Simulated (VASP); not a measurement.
# Hf4Te (P-43m) in VASP: single point with PBE

Aim: the single point of Hf4Te with PBE.

All numbers are computed with VASP 6.6.1; they aren't measurements. Logs are shortened: lines on timing, memory, paths and dates and some standing lists are left out, and cuts for length are marked.

## 1. The cell of the first run

It takes space group P-43m (No. 215, cubic). Conventional cell: a = 5.235 Å, b = 5.235 Å, c = 5.235 Å, α = 90.00°, β = 90.00°, γ = 90.00°. Hf (site symmetry 3m) has 1 Te at 2.75 Å and 3 Hf at 2.92 Å within 3.6 Å. Within 3.6 Å of Te (site symmetry -43m) lie 4 Hf at 2.75 Å.

The cell was generated, and may not be a known phase.

## 2. Single point, PBE

Input file INCAR:

```
PREC = Accurate
ENCUT = 500
EDIFF = 1E-6
ISMEAR = 0
SIGMA = 0.2
LREAL = F
LASPH = T
NELM = 120
ALGO = Normal
ISIF = 2
LWAVE = F
LCHARG = F
GGA = PE
NBANDS = 31
GGA_COMPAT = F
```

Input file KPOINTS:

```
regular mesh
0
Gamma
  3 3 3
```

Input file POSCAR:

```
Hf4Te
1.0
    5.2348923682      0.0000000000      0.0000000000
    0.0000000000      5.2348923682      0.0000000000
    0.0000000000      0.0000000000      5.2348923682
Hf Te
4 1
Direct
    0.6971124119      0.6971124119      0.6971124119
    0.3028875881      0.3028875881      0.6971124119
    0.3028875881      0.6971124119      0.3028875881
    0.6971124119      0.3028875881      0.3028875881
    0.0000000000      0.0000000000      0.0000000000
```

Potentials or basis: VASP PAW PBE potentials, release 64 (Hf_pv, Te).

On the command line:

```
$ cat potpaw_PBE.64/Hf_pv/POTCAR potpaw_PBE.64/Te/POTCAR > POTCAR
$ mpirun -np 1 vasp_std > vasp.out
```

OUTCAR:

```text
PREC = Accurate
   ENCUT = 500
   EDIFF = 1E-6
   ISMEAR = 0
   LREAL = F
   LASPH = T
   NELM = 120
   ISIF = 2
   GGA = PE

 ion  position               nearest neighbor table
   1  0.697  0.697  0.697-   5 2.75   3 2.92   4 2.92   2 2.92   3 3.78   4 3.78   2 3.78   3 3.78
                             2 3.78   4 3.78
   2  0.303  0.303  0.697-   5 2.75   3 2.92   4 2.92   1 2.92   3 3.78   4 3.78   1 3.78   3 3.78
                             1 3.78   4 3.78
   3  0.303  0.697  0.303-   5 2.75   2 2.92   4 2.92   1 2.92   2 3.78   4 3.78   1 3.78   2 3.78
                             1 3.78   4 3.78
   4  0.697  0.303  0.303-   5 2.75   2 2.92   3 2.92   1 2.92   2 3.78   3 3.78   1 3.78   2 3.78
                             1 3.78   3 3.78
   5  0.000  0.000  0.000-   1 2.75   2 2.75   3 2.75   4 2.75

  LATTYP: Found a simple cubic cell.
 ALAT       =     5.2348923682

  Lattice vectors:

 A1 = (   5.2348923682,   0.0000000000,   0.0000000000)
 A2 = (   0.0000000000,   5.2348923682,   0.0000000000)
 A3 = (   0.0000000000,   0.0000000000,   5.2348923682)

Analysis of symmetry for initial positions (statically):
=====================================================================
 Subroutine PRICEL returns:
 Original cell was already a primitive cell.

 Routine SETGRP: Setting up the symmetry group for a
 simple cubic supercell.

 Subroutine GETGRP returns: Found 24 space group operations
 (whereof 24 operations were pure point group operations)
 out of a pool of 48 trial point group operations.

The static configuration has the point symmetry T_d .

Analysis of symmetry for dynamics (positions and initial velocities):
=====================================================================
 Subroutine PRICEL returns:
 Original cell was already a primitive cell.

 Routine SETGRP: Setting up the symmetry group for a
 simple cubic supercell.

 Subroutine GETGRP returns: Found 24 space group operations
 (whereof 24 operations were pure point group operations)
 out of a pool of 48 trial point group operations.

The dynamic configuration has the point symmetry T_d .

 Subroutine INISYM returns: Found 24 space group operations
 (whereof 24 operations are pure point group operations),
 and found     1 'primitive' translations

----------------------------------------------------------------------------------------

                                     Primitive cell

  volume of cell :     143.4575

  direct lattice vectors                    reciprocal lattice vectors
     5.234892368  0.000000000  0.000000000     0.191025895  0.000000000  0.000000000
     0.000000000  5.234892368  0.000000000     0.000000000  0.191025895  0.000000000
     0.000000000  0.000000000  5.234892368     0.000000000  0.000000000  0.191025895

  length of vectors
     5.234892368  5.234892368  5.234892368     0.191025895  0.191025895  0.191025895

  position of ions in fractional coordinates (direct lattice)
     0.697112412  0.697112412  0.697112412
     0.302887588  0.302887588  0.697112412
     0.302887588  0.697112412  0.302887588
     0.697112412  0.302887588  0.302887588
     0.000000000  0.000000000  0.000000000

  ion indices of the primitive-cell ions
   primitive index   ion index
                 1           1
                 2           2
                 3           3
                 4           4
                 5           5

----------------------------------------------------------------------------------------

 KPOINTS: regular mesh

Automatic generation of k-mesh.
 Grid dimensions read from file:
 generate k-points for:    3    3    3

 Generating k-lattice:

  Cartesian coordinates                     Fractional coordinates (reciprocal lattice)
     0.063675298  0.000000000  0.000000000     0.333333333  0.000000000  0.000000000
     0.000000000  0.063675298  0.000000000     0.000000000  0.333333333  0.000000000
     0.000000000  0.000000000  0.063675298     0.000000000  0.000000000  0.333333333

  Length of vectors
     0.063675298  0.063675298  0.063675298

  Shift w.r.t. Gamma in fractional coordinates (k-lattice)
     0.000000000  0.000000000  0.000000000

 Subroutine IBZKPT returns following result:
 ===========================================

 Found      4 irreducible k-points:

 Following reciprocal coordinates:
            Coordinates               Weight
  0.000000  0.000000  0.000000      1.000000
  0.333333  0.000000  0.000000      6.000000
  0.333333  0.333333  0.000000     12.000000
  0.333333  0.333333  0.333333      8.000000
   k-points           NKPTS =      4   k-points in BZ     NKDIM =      4   number of bands    NBANDS=     31
   number of dos      NEDOS =    301   number of ions     NIONS =      5
   total plane-waves  NPLWV =  64000
   dimension x,y,z NGX =    40 NGY =   40 NGZ =   40
   dimension x,y,z NGXF=    80 NGYF=   80 NGZF=   80
   ions per type =               4   1
   NGX,Y,Z   is equivalent  to a cutoff of  12.70, 12.70, 12.70 a.u.
   NGXF,Y,Z  is equivalent  to a cutoff of  25.41, 25.41, 25.41 a.u.
 SYSTEM =  unknown system
   PREC   = accura    normal or accurate (medium, high low for compatibility)
   ISTART =      0    job   : 0-new  1-cont  2-samecut
   ICHARG =      2    charge: 1-file 2-atom 10-const
   ISPIN  =      1    spin polarized calculation?
   LNONCOLLINEAR =      F non collinear calculations
   LSORBIT =      F    spin-orbit coupling
   LASPH  =      T    aspherical Exc in radial PAW
   ENCUT  =  500.0 eV  36.75 Ry    6.06 a.u.   9.54  9.54  9.54*2*pi/ulx,y,z
   NELM   =    120;   NELMIN=  2; NELMDL= -5     # of ELM steps
   EDIFF  = 0.1E-05   stopping-criterion for ELM
   LREAL  =      F    real-space projection
   EDIFFG = 0.1E-04   stopping-criterion for IOM
   NSW    =      0    number of steps for IOM
   IBRION =     -1    ionic relax: 0-MD 1-quasi-New 2-CG
   NFREE  =      0    steps in history (QN), initial steepest desc. (CG)
   ISIF   =      2    stress and relaxation
   ISYM   =      2    0-nonsym 1-usesym 2-fastsym
   POTIM  = 0.5000    time-step for ionic-motion
   TEBEG  =    0.0;   TEEND  =   0.0 temperature during run
   PSTRESS=    0.0 pullay stress
   NELECT =      46.0000    total number of electrons
   NUPDOWN=      -1.0000    fix difference up-down
   EMIN   =  10.00;   EMAX   =-10.00  energy-range for DOS
   EFERMI =   0.00;   METHOD = LEGACY
   ISMEAR =     0;   SIGMA  =   0.20  broadening in eV -4-tet -1-fermi 0-gaus
   EFERMI_NEDOS =   21; number of points for ismear=-14 and -15
   IALGO  =     38    algorithm
   IMIX   =      4    mixing-type and parameters
     AMIX     =   0.40;   BMIX     =  1.00
     AMIX_MAG =   1.60;   BMIX_MAG =  1.00
  volume/ion in A,a.u.               =      28.69       193.62
  Fermi-wavevector in a.u.,A,eV,Ry     =   1.120520  2.117476 17.083006  1.255565
  Thomas-Fermi vector in A             =   2.257167
   LORBIT       =      0    0 simple, 1 ext, 2 COOP (PROOUT), +10 PAW based schemes
   GGA     = PE    functional components
   LHFCALC =     F    Hartree Fock is set to
   AEXX    =    0.0000 exact exchange contribution
   IVDW    =     0    specifies the selected vdW correction
   LEPSILON=     F    determine dielectric tensor
   LRPA    =     F    only Hartree local field effects (RPA)
 non-spin polarized calculation
 Gauss-broadening in eV      SIGMA  =   0.20
  energy-cutoff  :      500.00
  volume of cell :      143.46
 maximum number of plane-waves:      3743
 NGX is ok and might be reduce to    40

 number of electron      45.9999999 magnetization

 Free energy of the ion-electron system (eV)
  ---------------------------------------------------
  ext. energy  EPLUGINS =         0.00000000
  ---------------------------------------------------
  free energy    TOTEN  =       -39.24563879 eV

  energy without entropy =      -39.06576824  energy(sigma->0) =      -39.15570351

 E-fermi :   4.1007     XC(G=0):  -9.9816

 val. band max:        4.0837949776   @ k =   0.3333   0.0000   0.0000
 cond. band min:       4.1656492038   @ k =   0.3333   0.3333   0.3333
 fundamental gap:      0.0818542262
 Fermi energy:         4.1007350387

 k-point     1 :       0.0000    0.0000    0.0000
  band No.  band energies     occupation
      1     -27.1781      2.00000
      2     -26.8807      2.00000
      3     -26.8807      2.00000
      4     -26.8747      2.00000
      5     -26.8747      2.00000
      6     -26.8747      2.00000
[... 23 lines left out ...]
     30       7.3670      0.00000
     31       7.3670      0.00000

 k-point     2 :       0.3333    0.0000    0.0000
  band No.  band energies     occupation
      1     -27.1658      2.00000
      2     -26.9067      2.00000
      3     -26.8866      2.00000
      4     -26.8866      2.00000
      5     -26.8719      2.00000
      6     -26.8376      2.00000
[... 23 lines left out ...]
     30       6.9504      0.00000
     31       6.9507      0.00000

 k-point     3 :       0.3333    0.3333    0.0000
  band No.  band energies     occupation
      1     -27.1627      2.00000
      2     -26.9177      2.00000
      3     -26.9160      2.00000
      4     -26.9049      2.00000
      5     -26.8473      2.00000
      6     -26.8135      2.00000
[... 23 lines left out ...]
     30       6.1657      0.00000
     31       6.4700      0.00000

 k-point     4 :       0.3333    0.3333    0.3333
  band No.  band energies     occupation
      1     -27.1696      2.00000
      2     -26.9342      2.00000
      3     -26.9342      2.00000
      4     -26.9303      2.00000
      5     -26.8076      2.00000
      6     -26.8076      2.00000
[... 23 lines left out ...]
     30       6.1115      0.00000
     31       6.1115      0.00000

------------------------ aborting loop because EDIFF is reached ----------------------------------------

  FORCE on cell =-STRESS in cart. coord.  units (eV):
  Direction    XX          YY          ZZ          XY          YZ          ZX
  --------------------------------------------------------------------------------------
  -------------------------------------------------------------------------------------
  Total       -0.5761434     -0.5761434     -0.5761434     -0.0000000     -0.0000000      0.0000000
  in kB       -6.4345455     -6.4345455     -6.4345455     -0.0000000     -0.0000000      0.0000000
  external PRESSURE =      -6.4345455 kB  Pullay stress =       0.0000000 kB

 VOLUME and BASIS-vectors are now :
 -----------------------------------------------------------------------------
  energy-cutoff  :      500.00
  volume of cell :      143.46
      direct lattice vectors                 reciprocal lattice vectors
     5.234892368  0.000000000  0.000000000     0.191025895  0.000000000  0.000000000
     0.000000000  5.234892368  0.000000000     0.000000000  0.191025895  0.000000000
     0.000000000  0.000000000  5.234892368     0.000000000  0.000000000  0.191025895

 POSITION                                       TOTAL-FORCE (eV/Angst)
 -----------------------------------------------------------------------------------
      3.64931      3.64931      3.64931        -0.031879     -0.031879     -0.031879
      1.58558      1.58558      3.64931         0.031879      0.031879     -0.031879
      1.58558      3.64931      1.58558         0.031879     -0.031879      0.031879
      3.64931      1.58558      1.58558        -0.031879      0.031879      0.031879
      0.00000      0.00000      0.00000        -0.000000     -0.000000      0.000000
 -----------------------------------------------------------------------------------
    total drift:                               -0.000000     -0.000000     -0.000000

  FREE ENERGIE OF THE ION-ELECTRON SYSTEM (eV)
  ---------------------------------------------------
  free  energy   TOTEN  =       -39.2456387876 eV

  energy  without entropy=      -39.0657682396  energy(sigma->0) =      -39.15570351
```

Wall time 13 s (1 thread of Intel Xeon 8481C, shared host); peak memory 0.24 GiB.

Results:

| Item | Value |
| --- | --- |
| Free energy | -39.2456 eV |
| Pressure | -0.6 GPa |
| Largest force | 0.055 eV/Å |
| Band gap on the k mesh | zero (bands 23 and 24 overlap by 0.08 eV) |

Forces in eV/Å, atoms in the order of the input:
```
Hf  -0.032 -0.032 -0.032
Hf   0.032  0.032 -0.032
Hf   0.032 -0.032  0.032
Hf  -0.032  0.032  0.032
Te   0.000  0.000  0.000
```

Caveat: the k points lie up to 0.40 Å⁻¹ apart; spin-orbit coupling is left out, which moves the levels of the heavy elements.

The gap in the log of VASP goes by the Fermi energy; the results here count the filled bands.